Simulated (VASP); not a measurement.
# Ge (Fd-3m) in VASP: single point with r2SCAN

Aim: the single point of Ge with r2SCAN.

Everything below comes from runs of VASP 6.6.1. Logs are shortened: lines on timing, memory, paths and dates and some standing lists are left out, and cuts for length are marked.

## (1) The cell of the first run

Symmetry: Fd-3m, No. 227, cubic system. The conventional cell has a = 5.658 Å, b = 5.658 Å, c = 5.658 Å, α = 90.00°, β = 90.00°, γ = 90.00°. Within 3.2 Å of Ge (site symmetry -43m) lie 4 Ge at 2.45 Å.

## (2) Single point, r2SCAN

Contents of POSCAR:

```
Ge
1.0
    0.0000000000      2.8290000000      2.8290000000
    2.8290000000      0.0000000000      2.8290000000
    2.8290000000      2.8290000000      0.0000000000
Ge
2
Direct
    0.0000000000      0.0000000000      0.0000000000
    0.2500000000      0.2500000000      0.2500000000
```

Contents of INCAR.step1:

```
PREC = Accurate ; ENCUT = 550
ISMEAR = 0 ; SIGMA = 0.01
LREAL = False ; LASPH = True
NELM = 120 ; NBANDS = 21
GGA = PE ; ALGO = Normal
EDIFF = 1E-5 ; LWAVE = True
LCHARG = False ; GGA_COMPAT = False
```

Contents of INCAR.step2:

```
PREC = Accurate ; ENCUT = 550
EDIFF = 1E-6 ; ISMEAR = 0
SIGMA = 0.01 ; LREAL = False
LASPH = True ; NELM = 120
ALGO = Normal ; ISIF = 2
LWAVE = False ; LCHARG = True
METAGGA = R2SCAN ; LMIXTAU = True
LELF = True ; LVHAR = True
NBANDS = 21 ; ISTART = 1
GGA_COMPAT = False
```

Contents of KPOINTS:

```
Automatic mesh
0
Gamma
  10 10 10
```

Potentials or basis: VASP PAW PBE potentials, release 64 (Ge_d).

The run is started by

```console
cat potpaw_PBE.64/Ge_d/POTCAR > POTCAR
cp INCAR.step1 INCAR
mpirun -np 1 vasp_std > vasp.out
cp INCAR.step2 INCAR
mpirun -np 1 vasp_std > vasp.out
```

OUTCAR:

```text
PREC = Accurate
   ENCUT = 550
   EDIFF = 1E-6
   ISMEAR = 0
   LREAL = False
   LASPH = True
   NELM = 120
   ISIF = 2
   METAGGA = R2SCAN
   ISTART = 1

 ion  position               nearest neighbor table
   1  0.000  0.000  0.000-   2 2.45   2 2.45   2 2.45   2 2.45
   2  0.250  0.250  0.250-   1 2.45   1 2.45   1 2.45   1 2.45

  LATTYP: Found a face centered cubic cell.
 ALAT       =     5.6580000000

  Lattice vectors:

 A1 = (   0.0000000000,   2.8290000000,   2.8290000000)
 A2 = (   2.8290000000,   0.0000000000,   2.8290000000)
 A3 = (   2.8290000000,   2.8290000000,   0.0000000000)

Analysis of symmetry for initial positions (statically):
=====================================================================
 Subroutine PRICEL returns:
 Original cell was already a primitive cell.

 Routine SETGRP: Setting up the symmetry group for a
 face centered cubic supercell.

 Subroutine GETGRP returns: Found 48 space group operations
 (whereof 24 operations were pure point group operations)
 out of a pool of 48 trial point group operations.

The static configuration has the point symmetry T_d .
 The point group associated with its full space group is O_h .

Analysis of symmetry for dynamics (positions and initial velocities):
=====================================================================
 Subroutine PRICEL returns:
 Original cell was already a primitive cell.

 Routine SETGRP: Setting up the symmetry group for a
 face centered cubic supercell.

 Subroutine GETGRP returns: Found 48 space group operations
 (whereof 24 operations were pure point group operations)
 out of a pool of 48 trial point group operations.

The dynamic configuration has the point symmetry T_d .
 The point group associated with its full space group is O_h .

 Subroutine INISYM returns: Found 48 space group operations
 (whereof 24 operations are pure point group operations),
 and found     1 'primitive' translations

----------------------------------------------------------------------------------------

                                     Primitive cell

  volume of cell :      45.2823

  direct lattice vectors                    reciprocal lattice vectors
     0.000000000  2.829000000  2.829000000    -0.176740898  0.176740898  0.176740898
     2.829000000  0.000000000  2.829000000     0.176740898 -0.176740898  0.176740898
     2.829000000  2.829000000  0.000000000     0.176740898  0.176740898 -0.176740898

  length of vectors
     4.000810168  4.000810168  4.000810168     0.306124215  0.306124215  0.306124215

  position of ions in fractional coordinates (direct lattice)
     0.000000000  0.000000000  0.000000000
     0.250000000  0.250000000  0.250000000

  ion indices of the primitive-cell ions
   primitive index   ion index
                 1           1
                 2           2

----------------------------------------------------------------------------------------

 KPOINTS: Automatic mesh

Automatic generation of k-mesh.
 Grid dimensions read from file:
 generate k-points for:   10   10   10

 Generating k-lattice:

  Cartesian coordinates                     Fractional coordinates (reciprocal lattice)
    -0.017674090  0.017674090  0.017674090     0.100000000  0.000000000  0.000000000
     0.017674090 -0.017674090  0.017674090     0.000000000  0.100000000  0.000000000
     0.017674090  0.017674090 -0.017674090     0.000000000  0.000000000  0.100000000

  Length of vectors
     0.030612421  0.030612421  0.030612421

  Shift w.r.t. Gamma in fractional coordinates (k-lattice)
     0.000000000  0.000000000  0.000000000

 Subroutine IBZKPT returns following result:
 ===========================================

 Found     47 irreducible k-points:

 Following reciprocal coordinates:
            Coordinates               Weight
  0.000000  0.000000  0.000000      1.000000
  0.100000  0.000000  0.000000      8.000000
  0.200000  0.000000  0.000000      8.000000
  0.300000  0.000000  0.000000      8.000000
  0.400000  0.000000  0.000000      8.000000
  0.500000  0.000000  0.000000      4.000000
[... 16 lines left out ...]
  0.300000  0.300000  0.000000      6.000000
  0.400000  0.300000  0.000000     24.000000
 [... further k-points ...]
   k-points           NKPTS =     47   k-points in BZ     NKDIM =     47   number of bands    NBANDS=     21
   number of dos      NEDOS =    301   number of ions     NIONS =      2
   total plane-waves  NPLWV =  32768
   dimension x,y,z NGX =    32 NGY =   32 NGZ =   32
   dimension x,y,z NGXF=    64 NGYF=   64 NGZF=   64
   ions per type =               2
   NGX,Y,Z   is equivalent  to a cutoff of  13.30, 13.30, 13.30 a.u.
   NGXF,Y,Z  is equivalent  to a cutoff of  26.59, 26.59, 26.59 a.u.
 SYSTEM =  unknown system
   PREC   = accura    normal or accurate (medium, high low for compatibility)
   ISTART =      1    job   : 0-new  1-cont  2-samecut
   ICHARG =      0    charge: 1-file 2-atom 10-const
   ISPIN  =      1    spin polarized calculation?
   LNONCOLLINEAR =      F non collinear calculations
   LSORBIT =      F    spin-orbit coupling
   LASPH  =      T    aspherical Exc in radial PAW
   ENCUT  =  550.0 eV  40.42 Ry    6.36 a.u.   7.65  7.65  7.65*2*pi/ulx,y,z
   NELM   =    120;   NELMIN=  2; NELMDL=  0     # of ELM steps
   EDIFF  = 0.1E-05   stopping-criterion for ELM
   LREAL  =      F    real-space projection
   EDIFFG = 0.1E-04   stopping-criterion for IOM
   NSW    =      0    number of steps for IOM
   IBRION =     -1    ionic relax: 0-MD 1-quasi-New 2-CG
   NFREE  =      0    steps in history (QN), initial steepest desc. (CG)
   ISIF   =      2    stress and relaxation
   ISYM   =      2    0-nonsym 1-usesym 2-fastsym
   POTIM  = 0.5000    time-step for ionic-motion
   TEBEG  =    0.0;   TEEND  =   0.0 temperature during run
   PSTRESS=    0.0 pullay stress
   NELECT =      28.0000    total number of electrons
   NUPDOWN=      -1.0000    fix difference up-down
   EMIN   =  10.00;   EMAX   =-10.00  energy-range for DOS
   EFERMI =   0.00;   METHOD = LEGACY
   ISMEAR =     0;   SIGMA  =   0.01  broadening in eV -4-tet -1-fermi 0-gaus
   EFERMI_NEDOS =   21; number of points for ismear=-14 and -15
   IALGO  =     38    algorithm
   IMIX   =      4    mixing-type and parameters
     AMIX     =   0.40;   BMIX     =  1.00
     AMIX_MAG =   1.60;   BMIX_MAG =  1.00
  volume/ion in A,a.u.               =      22.64       152.79
  Fermi-wavevector in a.u.,A,eV,Ry     =   1.394712  2.635624 26.466349  1.945222
  Thomas-Fermi vector in A             =   2.518235
   LORBIT       =      0    0 simple, 1 ext, 2 COOP (PROOUT), +10 PAW based schemes
   METAGGA = R2SCAN    functional components
   LHFCALC =     F    Hartree Fock is set to
   AEXX    =    0.0000 exact exchange contribution
   IVDW    =     0    specifies the selected vdW correction
   LEPSILON=     F    determine dielectric tensor
   LRPA    =     F    only Hartree local field effects (RPA)
 non-spin polarized calculation
 Gauss-broadening in eV      SIGMA  =   0.01
  energy-cutoff  :      550.00
  volume of cell :       45.28
 maximum number of plane-waves:      1363
   NGX = 15   NGY = 15   NGZ = 15

 number of electron      28.0000013 magnetization

 Free energy of the ion-electron system (eV)
  ---------------------------------------------------
  ext. energy  EPLUGINS =         0.00000000
  ---------------------------------------------------
  free energy    TOTEN  =       -27.74213003 eV

  energy without entropy =      -27.74213003  energy(sigma->0) =      -27.74213003

 E-fermi :   4.8484     XC(G=0): -10.8188

 val. band max:        4.8001017787   @ k =   0.0000   0.0000   0.0000
 cond. band min:       5.2033434020   @ k =   0.0000   0.0000   0.0000
 fundamental gap:      0.4032416233
 Fermi energy:         4.8484185508

 k-point     1 :       0.0000    0.0000    0.0000
  band No.  band energies     occupation
      1     -20.6936      2.00000
      2     -20.6936      2.00000
      3     -20.6936      2.00000
      4     -20.6541      2.00000
      5     -20.6541      2.00000
      6     -20.4367      2.00000
[... 13 lines left out ...]
     20      14.7357      0.00000
     21      14.7357      0.00000

 k-point     2 :       0.1000    0.0000    0.0000
  band No.  band energies     occupation
      1     -20.6996      2.00000
      2     -20.6996      2.00000
      3     -20.6919      2.00000
      4     -20.6458      2.00000
      5     -20.6458      2.00000
      6     -20.4440      2.00000
[... 13 lines left out ...]
     20      14.0474      0.00000
     21      14.0474      0.00000

 k-point     3 :       0.2000    0.0000    0.0000
  band No.  band energies     occupation
      1     -20.7088      2.00000
      2     -20.7088      2.00000
      3     -20.6875      2.00000
      4     -20.6309      2.00000
      5     -20.6309      2.00000
      6     -20.4552      2.00000
[... 13 lines left out ...]
     20      13.5381      0.00000
     21      13.5382      0.00000

 k-point     4 :       0.3000    0.0000    0.0000
  band No.  band energies     occupation
      1     -20.7152      2.00000
      2     -20.7152      2.00000
      3     -20.6819      2.00000
      4     -20.6186      2.00000
      5     -20.6186      2.00000
      6     -20.4633      2.00000
[... 13 lines left out ...]
     20      13.9361      0.00000
     21      13.9362      0.00000

 k-point     5 :       0.4000    0.0000    0.0000
  band No.  band energies     occupation
      1     -20.7182      2.00000
      2     -20.7182      2.00000
      3     -20.6773      2.00000
      4     -20.6120      2.00000
      5     -20.6120      2.00000
      6     -20.4667      2.00000
[... 13 lines left out ...]
     20      15.2362      0.00000
     21      15.2362      0.00000

 k-point     6 :       0.5000    0.0000    0.0000
  band No.  band energies     occupation
      1     -20.7190      2.00000
      2     -20.7190      2.00000
      3     -20.6755      2.00000
      4     -20.6102      2.00000
      5     -20.6102      2.00000
      6     -20.4674      2.00000
[... 13 lines left out ...]
     20      16.6820      0.00000
     21      16.6948      0.00000

 k-point     7 :       0.1000    0.1000    0.0000
  band No.  band energies     occupation
      1     -20.6997      2.00000
      2     -20.6975      2.00000
      3     -20.6975      2.00000
      4     -20.6480      2.00000
      5     -20.6372      2.00000
      6     -20.4614      2.00000
[... 13 lines left out ...]
     20      13.0905      0.00000
     21      14.9145      0.00000
[... 291 lines left out ...]
      1     -20.7402      2.00000
      2     -20.7268      2.00000
      3     -20.6471      2.00000
      4     -20.5909      2.00000
      5     -20.5814      2.00000
      6     -20.5051      2.00000
[... 13 lines left out ...]
     20      14.7127      0.00000
     21      16.3260      0.00000

 k-point    21 :      -0.3000    0.2000    0.0000
  band No.  band energies     occupation
      1     -20.7347      2.00000
      2     -20.7275      2.00000
      3     -20.6503      2.00000
      4     -20.6079      2.00000
      5     -20.5820      2.00000
      6     -20.4991      2.00000
[... 13 lines left out ...]
     20      14.7255      0.00000
     21      16.8636      0.00000

 k-point    22 :      -0.2000    0.2000    0.0000
  band No.  band energies     occupation
      1     -20.7244      2.00000
      2     -20.7239      2.00000
      3     -20.6655      2.00000
      4     -20.6200      2.00000
      5     -20.5952      2.00000
      6     -20.4901      2.00000
[... 13 lines left out ...]
     20      15.3175      0.00000
     21      15.8570      0.00000

 k-point    23 :       0.3000    0.3000    0.0000
  band No.  band energies     occupation
      1     -20.7177      2.00000
      2     -20.7177      2.00000
      3     -20.6944      2.00000
      4     -20.6031      2.00000
      5     -20.5600      2.00000
      6     -20.5502      2.00000
[... 13 lines left out ...]
     20      16.3487      0.00000
     21      16.7221      0.00000

 k-point    24 :       0.4000    0.3000    0.0000
  band No.  band energies     occupation
      1     -20.7285      2.00000
      2     -20.7225      2.00000
      3     -20.6771      2.00000
      4     -20.5871      2.00000
      5     -20.5686      2.00000
      6     -20.5420      2.00000
[... 13 lines left out ...]
     20      17.1533      0.00000
     21      17.1603      0.00000

 [... further k-points ...]
[... 5 lines left out ...]
  --------------------------------------------------------------------------------------
  -------------------------------------------------------------------------------------
  Total        0.2174664      0.2174664      0.2174664      0.0000000      0.0000000      0.0000000
  in kB        7.6943859      7.6943859      7.6943859      0.0000000      0.0000000      0.0000000
  external PRESSURE =       7.6943859 kB  Pullay stress =       0.0000000 kB

 VOLUME and BASIS-vectors are now :
 -----------------------------------------------------------------------------
  energy-cutoff  :      550.00
  volume of cell :       45.28
      direct lattice vectors                 reciprocal lattice vectors
     0.000000000  2.829000000  2.829000000    -0.176740898  0.176740898  0.176740898
     2.829000000  0.000000000  2.829000000     0.176740898 -0.176740898  0.176740898
     2.829000000  2.829000000  0.000000000     0.176740898  0.176740898 -0.176740898

 POSITION                                       TOTAL-FORCE (eV/Angst)
 -----------------------------------------------------------------------------------
      0.00000      0.00000      0.00000         0.000000      0.000000      0.000000
      1.41450      1.41450      1.41450        -0.000000     -0.000000     -0.000000
 -----------------------------------------------------------------------------------
    total drift:                               -0.000000      0.000000      0.000000

  FREE ENERGIE OF THE ION-ELECTRON SYSTEM (eV)
  ---------------------------------------------------
  free  energy   TOTEN  =       -27.7421300345 eV

  energy  without entropy=      -27.7421300345  energy(sigma->0) =      -27.74213003
```

Wall time 2 min (1 thread of Intel Xeon (Emerald Rapids), shared host); peak memory 0.2 GiB.

Results:

```
Free energy            : -27.7421 eV
Pressure               : 0.8 GPa
Band gap on the k mesh : 0.40 eV
```

Caveat: the PAW data sets were made with another functional, which shifts forces and pressure a little.
